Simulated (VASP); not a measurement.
# BAs (F-43m) in VASP: further runs

The runs below take BAs through single point, relaxation of the atoms, with r2SCAN.

All numbers are computed with VASP 6.6.1; they aren't measurements. Logs are shortened: lines on timing, memory, paths and dates and some standing lists are left out, and cuts for length are marked.

## 1. The cell of the first run

It takes space group F-43m (No. 216, cubic). The conventional cell has a = 4.735 Å, b = 4.735 Å, c = 4.735 Å, α = 90.00°, β = 90.00°, γ = 90.00°. B (site symmetry -43m) has 4 As at 2.05 Å within 2.7 Å. As (site symmetry -43m) has 4 B at 2.05 Å within 2.7 Å.

## 2. Single point, r2SCAN (strained cell)

POSCAR reads:

```
BAs
1.0
    0.0000000000      2.3673480674      2.3673480674
    2.3673480674      0.0000000000      2.3673480674
    2.3673480674      2.3673480674      0.0000000000
B As
1 1
Direct
    0.0000000000      0.0000000000      0.0000000000
    0.2500000000      0.2500000000      0.2500000000
```

INCAR.step1 reads:

```
SYSTEM = BAs
PREC = Accurate
ENCUT = 550
ISMEAR = 0
SIGMA = 0.02
LREAL = .False.
LASPH = .True.
NELM = 120
NBANDS = 11
GGA = PE
ALGO = Normal
EDIFF = 1E-5
LWAVE = .True.
LCHARG = .False.
GGA_COMPAT = .False.
```

INCAR.step2 reads:

```
SYSTEM = BAs
PREC = Accurate
ENCUT = 550
EDIFF = 1E-6
ISMEAR = 0
SIGMA = 0.02
LREAL = .False.
LASPH = .True.
NELM = 120
ALGO = Normal
ISIF = 2
LWAVE = .False.
LCHARG = .False.
METAGGA = R2SCAN
LMIXTAU = .True.
NBANDS = 11
ISTART = 1
GGA_COMPAT = .False.
```

KPOINTS reads:

```
Automatic mesh
0
Gamma
  8 8 8
  0 0 0
```

Potentials or basis: VASP PAW PBE potentials, release 64 (B, As).

Started as:

```
> cat potpaw_PBE.64/B/POTCAR potpaw_PBE.64/As/POTCAR > POTCAR
> cp INCAR.step1 INCAR
> mpirun -np 1 vasp_std > vasp.out
> cp INCAR.step2 INCAR
> mpirun -np 1 vasp_std > vasp.out
```

OUTCAR:

```text
SYSTEM = BAs
   PREC = Accurate
   ENCUT = 550
   EDIFF = 1E-6
   ISMEAR = 0
   LREAL = .False.
   LASPH = .True.
   NELM = 120
   ISIF = 2
   METAGGA = R2SCAN
   ISTART = 1

 ion  position               nearest neighbor table
   1  0.000  0.000  0.000-   2 2.05   2 2.05   2 2.05   2 2.05
   2  0.250  0.250  0.250-   1 2.05   1 2.05   1 2.05   1 2.05

  LATTYP: Found a face centered cubic cell.
 ALAT       =     4.7346961348

  Lattice vectors:

 A1 = (   0.0000000000,   2.3673480674,   2.3673480674)
 A2 = (   2.3673480674,   0.0000000000,   2.3673480674)
 A3 = (   2.3673480674,   2.3673480674,   0.0000000000)

Analysis of symmetry for initial positions (statically):
=====================================================================
 Subroutine PRICEL returns:
 Original cell was already a primitive cell.

 Routine SETGRP: Setting up the symmetry group for a
 face centered cubic supercell.

 Subroutine GETGRP returns: Found 24 space group operations
 (whereof 24 operations were pure point group operations)
 out of a pool of 48 trial point group operations.

The static configuration has the point symmetry T_d .

Analysis of symmetry for dynamics (positions and initial velocities):
=====================================================================
 Subroutine PRICEL returns:
 Original cell was already a primitive cell.

 Routine SETGRP: Setting up the symmetry group for a
 face centered cubic supercell.

 Subroutine GETGRP returns: Found 24 space group operations
 (whereof 24 operations were pure point group operations)
 out of a pool of 48 trial point group operations.

The dynamic configuration has the point symmetry T_d .

 Subroutine INISYM returns: Found 24 space group operations
 (whereof 24 operations are pure point group operations),
 and found     1 'primitive' translations

----------------------------------------------------------------------------------------

                                     Primitive cell

  volume of cell :      26.5348

  direct lattice vectors                    reciprocal lattice vectors
     0.000000000  2.367348067  2.367348067    -0.211206796  0.211206796  0.211206796
     2.367348067  0.000000000  2.367348067     0.211206796 -0.211206796  0.211206796
     2.367348067  2.367348067  0.000000000     0.211206796  0.211206796 -0.211206796

  length of vectors
     3.347935744  3.347935744  3.347935744     0.365820901  0.365820901  0.365820901

  position of ions in fractional coordinates (direct lattice)
     0.000000000  0.000000000  0.000000000
     0.250000000  0.250000000  0.250000000

  ion indices of the primitive-cell ions
   primitive index   ion index
                 1           1
                 2           2

----------------------------------------------------------------------------------------

 KPOINTS: Automatic mesh

Automatic generation of k-mesh.
 Grid dimensions read from file:
 generate k-points for:    8    8    8

 Generating k-lattice:

  Cartesian coordinates                     Fractional coordinates (reciprocal lattice)
    -0.026400849  0.026400849  0.026400849     0.125000000  0.000000000  0.000000000
     0.026400849 -0.026400849  0.026400849     0.000000000  0.125000000  0.000000000
     0.026400849  0.026400849 -0.026400849     0.000000000  0.000000000  0.125000000

  Length of vectors
     0.045727613  0.045727613  0.045727613

  Shift w.r.t. Gamma in fractional coordinates (k-lattice)
     0.000000000  0.000000000  0.000000000

 Subroutine IBZKPT returns following result:
 ===========================================

 Found     29 irreducible k-points:

 Following reciprocal coordinates:
            Coordinates               Weight
  0.000000  0.000000  0.000000      1.000000
  0.125000  0.000000  0.000000      8.000000
  0.250000  0.000000  0.000000      8.000000
  0.375000  0.000000  0.000000      8.000000
  0.500000  0.000000  0.000000      4.000000
  0.125000  0.125000  0.000000      6.000000
[... 16 lines left out ...]
  0.500000  0.250000  0.125000     48.000000
 -0.375000  0.250000  0.125000     24.000000
 [... further k-points ...]
   k-points           NKPTS =     29   k-points in BZ     NKDIM =     29   number of bands    NBANDS=     11
   number of dos      NEDOS =    301   number of ions     NIONS =      2
   total plane-waves  NPLWV =  21952
   dimension x,y,z NGX =    28 NGY =   28 NGZ =   28
   dimension x,y,z NGXF=    56 NGYF=   56 NGZF=   56
   ions per type =               1   1
   NGX,Y,Z   is equivalent  to a cutoff of  13.90, 13.90, 13.90 a.u.
   NGXF,Y,Z  is equivalent  to a cutoff of  27.81, 27.81, 27.81 a.u.
 SYSTEM =  BAs
   PREC   = accura    normal or accurate (medium, high low for compatibility)
   ISTART =      1    job   : 0-new  1-cont  2-samecut
   ICHARG =      0    charge: 1-file 2-atom 10-const
   ISPIN  =      1    spin polarized calculation?
   LNONCOLLINEAR =      F non collinear calculations
   LSORBIT =      F    spin-orbit coupling
   LASPH  =      T    aspherical Exc in radial PAW
   ENCUT  =  550.0 eV  40.42 Ry    6.36 a.u.   6.40  6.40  6.40*2*pi/ulx,y,z
   NELM   =    120;   NELMIN=  2; NELMDL=  0     # of ELM steps
   EDIFF  = 0.1E-05   stopping-criterion for ELM
   LREAL  =      F    real-space projection
   EDIFFG = 0.1E-04   stopping-criterion for IOM
   NSW    =      0    number of steps for IOM
   IBRION =     -1    ionic relax: 0-MD 1-quasi-New 2-CG
   NFREE  =      0    steps in history (QN), initial steepest desc. (CG)
   ISIF   =      2    stress and relaxation
   ISYM   =      2    0-nonsym 1-usesym 2-fastsym
   POTIM  = 0.5000    time-step for ionic-motion
   TEBEG  =    0.0;   TEEND  =   0.0 temperature during run
   PSTRESS=    0.0 pullay stress
   NELECT =       8.0000    total number of electrons
   NUPDOWN=      -1.0000    fix difference up-down
   EMIN   =  10.00;   EMAX   =-10.00  energy-range for DOS
   EFERMI =   0.00;   METHOD = LEGACY
   ISMEAR =     0;   SIGMA  =   0.02  broadening in eV -4-tet -1-fermi 0-gaus
   EFERMI_NEDOS =   21; number of points for ismear=-14 and -15
   IALGO  =     38    algorithm
   IMIX   =      4    mixing-type and parameters
     AMIX     =   0.40;   BMIX     =  1.00
     AMIX_MAG =   1.60;   BMIX_MAG =  1.00
  volume/ion in A,a.u.               =      13.27        89.53
  Fermi-wavevector in a.u.,A,eV,Ry     =   1.097740  2.074427 16.395462  1.205032
  Thomas-Fermi vector in A             =   2.234105
   LORBIT       =      0    0 simple, 1 ext, 2 COOP (PROOUT), +10 PAW based schemes
   METAGGA = R2SCAN    functional components
   LHFCALC =     F    Hartree Fock is set to
   AEXX    =    0.0000 exact exchange contribution
   IVDW    =     0    specifies the selected vdW correction
   LEPSILON=     F    determine dielectric tensor
   LRPA    =     F    only Hartree local field effects (RPA)
 non-spin polarized calculation
 Gauss-broadening in eV      SIGMA  =   0.02
  energy-cutoff  :      550.00
  volume of cell :       26.53
 maximum number of plane-waves:       791
 NGX is ok and might be reduce to    28

 number of electron       8.0000000 magnetization

 Free energy of the ion-electron system (eV)
  ---------------------------------------------------
  ext. energy  EPLUGINS =         0.00000000
  ---------------------------------------------------
  free energy    TOTEN  =       -22.24110203 eV

  energy without entropy =      -22.24110203  energy(sigma->0) =      -22.24110203

 E-fermi :   6.4356     XC(G=0): -11.2543

 val. band max:        6.3264140585   @ k =   0.0000   0.0000   0.0000
 cond. band min:       7.6801766417   @ k =   0.3750   0.3750   0.0000
 fundamental gap:      1.3537625832
 Fermi energy:         6.4355556237

 k-point     1 :       0.0000    0.0000    0.0000
  band No.  band energies     occupation
      1     -10.0889      2.00000
      2       6.3264      2.00000
      3       6.3264      2.00000
      4       6.3264      2.00000
      5       9.8023      0.00000
      6       9.8023      0.00000
      7       9.8023      0.00000
      8      11.8389      0.00000
      9      16.8530      0.00000
     10      19.8720      0.00000
     11      19.8720      0.00000

 k-point     2 :       0.1250    0.0000    0.0000
  band No.  band energies     occupation
      1      -9.8134      2.00000
      2       4.2288      2.00000
      3       5.8445      2.00000
      4       5.8445      2.00000
      5      10.0950      0.00000
      6      10.4354      0.00000
      7      10.4354      0.00000
      8      13.0622      0.00000
      9      17.8427      0.00000
     10      18.5463      0.00000
     11      18.5463      0.00000

 k-point     3 :       0.2500    0.0000    0.0000
  band No.  band energies     occupation
      1      -9.0095      2.00000
      2       1.0426      2.00000
      3       5.0692      2.00000
      4       5.0692      2.00000
      5       9.8316      0.00000
      6      11.2983      0.00000
      7      11.2983      0.00000
      8      15.0719      0.00000
      9      18.1712      0.00000
     10      18.1712      0.00000
     11      18.5614      0.00000

 k-point     4 :       0.3750    0.0000    0.0000
  band No.  band energies     occupation
      1      -7.8076      2.00000
      2      -1.7365      2.00000
      3       4.5264      2.00000
      4       4.5264      2.00000
      5       9.5621      0.00000
      6      11.4718      0.00000
      7      11.4718      0.00000
      8      15.9620      0.00000
      9      19.1882      0.00000
     10      19.7937      0.00000
     11      19.7937      0.00000
[... 239 lines left out ...]
 k-point    22 :       0.3750    0.2500    0.1250
  band No.  band energies     occupation
      1      -8.3042      2.00000
      2       0.7799      2.00000
      3       2.3100      2.00000
      4       4.1327      2.00000
      5       9.8507      0.00000
      6      12.0915      0.00000
      7      12.7065      0.00000
      8      14.1006      0.00000
      9      17.8964      0.00000
     10      20.5884      0.00000
     11      21.7113      0.00000

 k-point    23 :       0.5000    0.2500    0.1250
  band No.  band energies     occupation
      1      -7.1385      2.00000
      2      -1.3564      2.00000
      3       1.5501      2.00000
      4       3.3564      2.00000
      5      10.5504      0.00000
      6      11.8155      0.00000
      7      13.4379      0.00000
      8      15.0348      0.00000
      9      18.6582      0.00000
     10      20.5759      0.00000
     11      23.0359      0.00000

 k-point    24 :      -0.3750    0.2500    0.1250
  band No.  band energies     occupation
      1      -6.3318      2.00000
      2      -2.5983      2.00000
      3       1.4256      2.00000
      4       2.9909      2.00000
      5      10.6952      0.00000
      6      11.4704      0.00000
      7      14.4683      0.00000
      8      16.1272      0.00000
      9      17.3881      0.00000
     10      21.5068      0.00000
     11      22.6776      0.00000

 [... further k-points ...]

------------------------ aborting loop because EDIFF is reached ----------------------------------------

  FORCE on cell =-STRESS in cart. coord.  units (eV):
  Direction    XX          YY          ZZ          XY          YZ          ZX
  --------------------------------------------------------------------------------------
  -------------------------------------------------------------------------------------
  Total        0.8233295      0.8233295      0.8233295      0.0000000      0.0000000     -0.0000000
  in kB       49.7127666     49.7127666     49.7127666      0.0000000      0.0000000     -0.0000000
  external PRESSURE =      49.7127666 kB  Pullay stress =       0.0000000 kB

 VOLUME and BASIS-vectors are now :
 -----------------------------------------------------------------------------
  energy-cutoff  :      550.00
  volume of cell :       26.53
      direct lattice vectors                 reciprocal lattice vectors
     0.000000000  2.367348067  2.367348067    -0.211206796  0.211206796  0.211206796
     2.367348067  0.000000000  2.367348067     0.211206796 -0.211206796  0.211206796
     2.367348067  2.367348067  0.000000000     0.211206796  0.211206796 -0.211206796

 POSITION                                       TOTAL-FORCE (eV/Angst)
 -----------------------------------------------------------------------------------
      0.00000      0.00000      0.00000         0.000000      0.000000      0.000000
      1.18367      1.18367      1.18367        -0.000000     -0.000000     -0.000000
 -----------------------------------------------------------------------------------
    total drift:                               -0.000000     -0.000000     -0.000000

  FREE ENERGIE OF THE ION-ELECTRON SYSTEM (eV)
  ---------------------------------------------------
  free  energy   TOTEN  =       -22.2411020282 eV

  energy  without entropy=      -22.2411020282  energy(sigma->0) =      -22.24110203
```

Wall time 52 s (1 thread of Intel Xeon 8481C, shared host); peak memory 0.17 GiB.

Results:

| Quantity | Value |
| --- | --- |
| Free energy | -22.2411 eV |
| Pressure | 5.0 GPa |
| Band gap on the k mesh | 1.35 eV (least direct gap 3.48 eV) |

Caveat: the cell differs from its parent crystal (strained cell); the cell stands under pressure; the PAW data sets were made with another functional, which shifts forces and pressure a little. A k mesh can miss the band edges.

## 3. Relaxation of the atoms, r2SCAN (strained cell)

POSCAR is that of step 2.

INCAR.step1 reads:

```
PREC = Accurate
ENCUT = 500
ISMEAR = 0
SIGMA = 0.02
LREAL = F
LASPH = T
NELM = 120
GGA = PE
ALGO = Normal
EDIFF = 1E-5
LWAVE = T
LCHARG = F
GGA_COMPAT = F
IBRION = 2
EDIFFG = -0.01
NELMIN = 4
NSW = 100
```

INCAR.step2 reads:

```
PREC = Accurate
ENCUT = 500
EDIFF = 1E-7
ISMEAR = 0
SIGMA = 0.02
LREAL = F
LASPH = T
NELM = 120
ALGO = Normal
ISIF = 2
LWAVE = F
LCHARG = F
METAGGA = R2SCAN
LMIXTAU = T
IBRION = 2
NSW = 60
EDIFFG = -0.002
ISTART = 1
GGA_COMPAT = F
NELMIN = 4
```

KPOINTS reads:

```
regular mesh
0
Gamma
  8 8 8
```

Potentials or basis: VASP PAW PBE potentials, release 64 (B, As).

Started as:

```
> cat potpaw_PBE.64/B/POTCAR potpaw_PBE.64/As/POTCAR > POTCAR
> cp INCAR.step1 INCAR
> mpirun -np 1 vasp_std > vasp.out
> cp INCAR.step2 INCAR
> mpirun -np 1 vasp_std > vasp.out
```

Wall time 22 s (1 thread of Intel Xeon 8481C, shared host); peak memory 0.14 GiB.

The run converged. Its results:

```yaml
Free_energy: -22.2399 eV
Pressure_after_relaxing: 5.0 GPa
Band_gap_on_the_k_mesh: 1.35 eV (least direct gap 3.48 eV)
```

Final structure:
```
CELL_PARAMETERS angstrom
0.00000 2.36735 2.36735
2.36735 0.00000 2.36735
2.36735 2.36735 0.00000
ATOMIC_POSITIONS crystal
B 0.00000 0.00000 0.00000
As 0.25000 0.25000 0.25000
```

Levels at points of the mesh, in eV from the valence-band top:
| k point | band 1 | band 2 | band 3 | band 4 | band 5 | band 6 | band 7 | band 8 |
| --- | --- | --- | --- | --- | --- | --- | --- | --- |
| (0.00, 0.00, 0.00) | -16.42 | 0.00 | 0.00 | 0.00 | 3.48 | 3.48 | 3.48 | 5.51 |
| (0.50, 0.00, 0.00) | -13.29 | -9.45 | -1.99 | -1.99 | 3.14 | 5.08 | 5.08 | 9.63 |
| (0.50, 0.50, 0.00) | -11.81 | -9.22 | -4.43 | -4.43 | 1.58 | 1.67 | 12.43 | 12.43 |

Caveat: the cell differs from its parent crystal (strained cell); the relaxation stopped at its first step, so nothing moved; the PAW data sets were made with another functional, which shifts forces and pressure a little.
